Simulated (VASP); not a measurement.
# Al3Cu (P4/mmm) in VASP: notebook

Runs on Al3Cu. Level: r2SCAN. Tasks: single point.

All numbers are computed with VASP 6.6.1; they aren't measurements. Logs are shortened: lines on timing, memory, paths and dates and some standing lists are left out, and cuts for length are marked.

## 1. The cell of the first run

It takes space group P4/mmm (No. 123, tetragonal). Conventional cell: a = 2.750 Å, b = 2.750 Å, c = 7.519 Å, α = 90.00°, β = 90.00°, γ = 90.00°. Within 3.6 Å of Al (site symmetry 4/mmm) lie 12 Al at 2.75 to 2.85 Å. Al (site symmetry 4mm) has 4 Cu at 2.57 Å and 9 Al at 2.75 to 3.36 Å within 3.4 Å. Within 3.4 Å of Cu (site symmetry 4/mmm) lie 8 Al at 2.57 Å and 4 Cu at 2.75 Å.

## 2. Single point, r2SCAN

Contents of POSCAR:

```
Al3Cu
1.0
    2.7504413061      0.0000000000      0.0000000000
    0.0000000000      2.7504413061      0.0000000000
    0.0000000000      0.0000000000      7.5194052546
Al Cu
3 1
Direct
    0.0000000000      0.0000000000      0.5000000000
    0.5000000000      0.5000000000      0.2236179975
    0.5000000000      0.5000000000      0.7763820025
    0.0000000000      0.0000000000      0.0000000000
```

Contents of INCAR.step1:

```
SYSTEM = Al3Cu
ALGO     = Normal         ! electronic algorithm
EDIFF    = 1E-4           ! SCF threshold, eV
ENCUT    = 520            ! plane-wave cutoff, eV
GGA      = PE             ! functional
ISMEAR   = 0              ! smearing method
LASPH    = .TRUE.         ! aspherical terms in the spheres
LCHARG   = .FALSE.        ! write CHGCAR
LREAL    = .FALSE.        ! projectors in reciprocal space
LWAVE    = .TRUE.         ! write WAVECAR
NBANDS   = 18             ! bands
NELM     = 80             ! most SCF steps
PREC     = Accurate       ! precision mode
SIGMA    = 0.1            ! smearing width, eV
```

Contents of INCAR.step2:

```
SYSTEM = Al3Cu
ALGO     = Normal         ! electronic algorithm
EDIFF    = 1E-7           ! SCF threshold, eV
ENCUT    = 520            ! plane-wave cutoff, eV
ISIF     = 2              ! what is computed and relaxed
ISMEAR   = 0              ! smearing method
ISTART   = 1            
LASPH    = .TRUE.         ! aspherical terms in the spheres
LCHARG   = .FALSE.        ! write CHGCAR
LMIXTAU  = .TRUE.       
LREAL    = .FALSE.        ! projectors in reciprocal space
LWAVE    = .FALSE.        ! write WAVECAR
METAGGA  = R2SCAN         ! meta-GGA
NBANDS   = 18             ! bands
NELM     = 80             ! most SCF steps
PREC     = Accurate       ! precision mode
SIGMA    = 0.1            ! smearing width, eV
```

Contents of KPOINTS:

```
k-points
0
G
  16 16 6
  0 0 0
```

Potentials or basis: VASP PAW PBE potentials, release 64 (Al, Cu).

Launch:

```console
$ cat potpaw_PBE.64/Al/POTCAR potpaw_PBE.64/Cu/POTCAR > POTCAR
$ cp INCAR.step1 INCAR
$ mpirun -np 1 vasp_std > vasp.out
$ cp INCAR.step2 INCAR
$ mpirun -np 1 vasp_std > vasp.out
```

OUTCAR:

```text
SYSTEM = Al3Cu
   EDIFF = 1E-7
   ENCUT = 520
   ISIF = 2
   ISMEAR = 0
   ISTART = 1
   LASPH = .TRUE.
   LREAL = .FALSE.
   METAGGA = R2SCAN
   NELM = 80
   PREC = Accurate

 ion  position               nearest neighbor table
   1  0.000  0.000  0.500-   2 2.85   3 2.85   2 2.85   3 2.85   2 2.85   3 2.85   2 2.85   3 2.85

   2  0.500  0.500  0.224-   4 2.57   4 2.57   4 2.57   4 2.57   1 2.85   1 2.85   1 2.85   1 2.85
                             3 3.36
   3  0.500  0.500  0.776-   4 2.57   4 2.57   4 2.57   4 2.57   1 2.85   1 2.85   1 2.85   1 2.85
                             2 3.36
   4  0.000  0.000  0.000-   2 2.57   3 2.57   2 2.57   3 2.57   2 2.57   3 2.57   2 2.57   3 2.57

  LATTYP: Found a simple tetragonal cell.
 ALAT       =     2.7504413061
 C/A-ratio  =     2.7338904626

  Lattice vectors:

 A1 = (   2.7504413061,   0.0000000000,   0.0000000000)
 A2 = (   0.0000000000,   2.7504413061,   0.0000000000)
 A3 = (   0.0000000000,   0.0000000000,   7.5194052546)

Analysis of symmetry for initial positions (statically):
=====================================================================
 Subroutine PRICEL returns:
 Original cell was already a primitive cell.

 Routine SETGRP: Setting up the symmetry group for a
 simple tetragonal supercell.

 Subroutine GETGRP returns: Found 16 space group operations
 (whereof 16 operations were pure point group operations)
 out of a pool of 16 trial point group operations.

The static configuration has the point symmetry D_4h.

Analysis of symmetry for dynamics (positions and initial velocities):
=====================================================================
 Subroutine PRICEL returns:
 Original cell was already a primitive cell.

 Routine SETGRP: Setting up the symmetry group for a
 simple tetragonal supercell.

 Subroutine GETGRP returns: Found 16 space group operations
 (whereof 16 operations were pure point group operations)
 out of a pool of 16 trial point group operations.

The dynamic configuration has the point symmetry D_4h.

 Subroutine INISYM returns: Found 16 space group operations
 (whereof 16 operations are pure point group operations),
 and found     1 'primitive' translations

----------------------------------------------------------------------------------------

                                     Primitive cell

  volume of cell :      56.8838

  direct lattice vectors                    reciprocal lattice vectors
     2.750441306  0.000000000  0.000000000     0.363578018  0.000000000  0.000000000
     0.000000000  2.750441306  0.000000000     0.000000000  0.363578018  0.000000000
     0.000000000  0.000000000  7.519405255     0.000000000  0.000000000  0.132989241

  length of vectors
     2.750441306  2.750441306  7.519405255     0.363578018  0.363578018  0.132989241

  position of ions in fractional coordinates (direct lattice)
     0.000000000  0.000000000  0.500000000
     0.500000000  0.500000000  0.223617997
     0.500000000  0.500000000  0.776382003
     0.000000000  0.000000000  0.000000000

  ion indices of the primitive-cell ions
   primitive index   ion index
                 1           1
                 2           2
                 3           3
                 4           4

----------------------------------------------------------------------------------------

 KPOINTS: k-points

Automatic generation of k-mesh.
 Grid dimensions read from file:
 generate k-points for:   16   16    6

 Generating k-lattice:

  Cartesian coordinates                     Fractional coordinates (reciprocal lattice)
     0.022723626  0.000000000  0.000000000     0.062500000  0.000000000  0.000000000
     0.000000000  0.022723626  0.000000000     0.000000000  0.062500000  0.000000000
     0.000000000  0.000000000  0.022164874     0.000000000  0.000000000  0.166666667

  Length of vectors
     0.022723626  0.022723626  0.022164874

  Shift w.r.t. Gamma in fractional coordinates (k-lattice)
     0.000000000  0.000000000  0.000000000

 Subroutine IBZKPT returns following result:
[... 47 lines left out ...]

 E-fermi :   8.8199     XC(G=0): -11.8116

 val. band max:        8.8066947420   @ k =   0.3750   0.3125   0.1667
 cond. band min:       8.8442081741   @ k =   0.3125   0.2500   0.5000
 fundamental gap:      0.0375134321
 Fermi energy:         8.8198907754

 k-point     1 :       0.0000    0.0000    0.0000
  band No.  band energies     occupation
      1      -3.3085      2.00000
      2      -0.7216      2.00000
      3      -0.3564      2.00000
      4       3.9907      2.00000
      5       4.0606      2.00000
      6       4.9620      2.00000
[... 10 lines left out ...]
     17      18.7857      0.00000
     18      18.7857      0.00000

 k-point     2 :       0.0625    0.0000    0.0000
  band No.  band energies     occupation
      1      -3.2268      2.00000
      2      -0.6474      2.00000
      3      -0.2747      2.00000
      4       4.0054      2.00000
      5       4.0837      2.00000
      6       4.9045      2.00000
[... 10 lines left out ...]
     17      18.8749      0.00000
     18      19.0618      0.00000

 k-point     3 :       0.1250    0.0000    0.0000
  band No.  band energies     occupation
      1      -2.9823      2.00000
      2      -0.4259      2.00000
      3      -0.0305      2.00000
      4       4.0441      2.00000
      5       4.1501      2.00000
      6       4.7645      2.00000
[... 10 lines left out ...]
     17      19.1406      0.00000
     18      19.3981      0.00000

 k-point     4 :       0.1875    0.0000    0.0000
  band No.  band energies     occupation
      1      -2.5766      2.00000
      2      -0.0611      2.00000
      3       0.3730      2.00000
      4       4.0959      2.00000
      5       4.2452      2.00000
      6       4.5949      2.00000
[... 375 lines left out ...]
      4       3.8985      2.00000
      5       4.2005      2.00000
      6       4.4800      2.00000
[... 10 lines left out ...]
     17      17.4871      0.00000
     18      18.7285      0.00000

 k-point    23 :       0.4375    0.1250    0.0000
  band No.  band energies     occupation
      1       0.8694      2.00000
      2       2.6292      2.00000
      3       3.0633      2.00000
      4       3.5172      2.00000
      5       4.0903      2.00000
      6       4.4337      2.00000
[... 10 lines left out ...]
     17      18.3407      0.00000
     18      18.4600      0.00000

 k-point    24 :       0.5000    0.1250    0.0000
  band No.  band energies     occupation
      1       1.8691      2.00000
      2       2.0609      2.00000
      3       2.9281      2.00000
      4       4.0285      2.00000
      5       4.1207      2.00000
      6       4.1468      2.00000
[... 10 lines left out ...]
     17      17.3214      0.00000
     18      19.2025      0.00000

 [... further k-points ...]

------------------------ aborting loop because EDIFF is reached ----------------------------------------

  FORCE on cell =-STRESS in cart. coord.  units (eV):
  Direction    XX          YY          ZZ          XY          YZ          ZX
  --------------------------------------------------------------------------------------
  -------------------------------------------------------------------------------------
  Total        0.9713283      0.9713283      0.9788431      0.0000000     -0.0000000      0.0000000
  in kB       27.3582543     27.3582543     27.5699130      0.0000000     -0.0000000      0.0000000
  external PRESSURE =      27.4288072 kB  Pullay stress =       0.0000000 kB

 VOLUME and BASIS-vectors are now :
 -----------------------------------------------------------------------------
  energy-cutoff  :      520.00
  volume of cell :       56.88
      direct lattice vectors                 reciprocal lattice vectors
     2.750441306  0.000000000  0.000000000     0.363578018  0.000000000  0.000000000
     0.000000000  2.750441306  0.000000000     0.000000000  0.363578018  0.000000000
     0.000000000  0.000000000  7.519405255     0.000000000  0.000000000  0.132989241

 POSITION                                       TOTAL-FORCE (eV/Angst)
 -----------------------------------------------------------------------------------
      0.00000      0.00000      3.75970         0.000000      0.000000      0.000000
      1.37522      1.37522      1.68147         0.000000      0.000000      0.020061
      1.37522      1.37522      5.83793        -0.000000     -0.000000     -0.020061
      0.00000      0.00000      0.00000         0.000000      0.000000      0.000000
 -----------------------------------------------------------------------------------
    total drift:                               -0.000000      0.000000     -0.000000

  FREE ENERGIE OF THE ION-ELECTRON SYSTEM (eV)
  ---------------------------------------------------
  free  energy   TOTEN  =       -31.3935753074 eV

  energy  without entropy=      -31.3860600263  energy(sigma->0) =      -31.38981767
```

It took 4.6 min on 1 thread of Intel Xeon 6975P-C (Granite Rapids), shared host; peak memory 0.29 GiB.

Results:

```yaml
Free_energy: -31.3936 eV
Pressure: 2.7 GPa
Largest_force: 0.020 eV/Å
Band_gap_on_the_k_mesh: zero (bands 10 and 11 overlap by 6.47 eV)
```

Forces in eV/Å, atoms in the order of the input:
```
Al   0.000  0.000  0.000
Al   0.000  0.000  0.020
Al   0.000  0.000 -0.020
Cu   0.000  0.000  0.000
```

Levels at points of the mesh, in eV from the Fermi level:
```csv
k point,band 6,band 7,band 8,band 9,band 10,band 11,band 12,band 13,band 14,band 15
"(0.00, 0.00, 0.00)",-3.86,-3.86,-3.45,-2.03,0.58,6.64,7.27,7.27,8.33,9.81
"(0.50, 0.00, 0.00)",-4.48,-3.95,-3.91,-3.75,-2.50,-1.95,2.78,4.15,4.40,5.60
"(0.50, 0.50, 0.00)",-2.81,-2.81,-0.56,-0.35,0.10,0.10,0.46,0.46,0.58,2.68
"(0.00, 0.00, 0.50)",-3.86,-3.86,-3.82,-3.45,4.38,5.96,6.63,7.85,7.85,8.03
"(0.50, 0.00, 0.50)",-4.58,-3.95,-3.75,-2.84,-1.15,-1.05,0.06,0.99,9.22,9.24
"(0.50, 0.50, 0.50)",-2.01,-2.01,-1.89,-1.89,-0.59,-0.56,0.59,2.08,3.40,3.40
```

Caveat: the PAW data sets were made with another functional, which shifts forces and pressure a little.

(Continued in part 2 of 2.)

The gap in the log of VASP goes by the Fermi energy; the results here count the filled bands.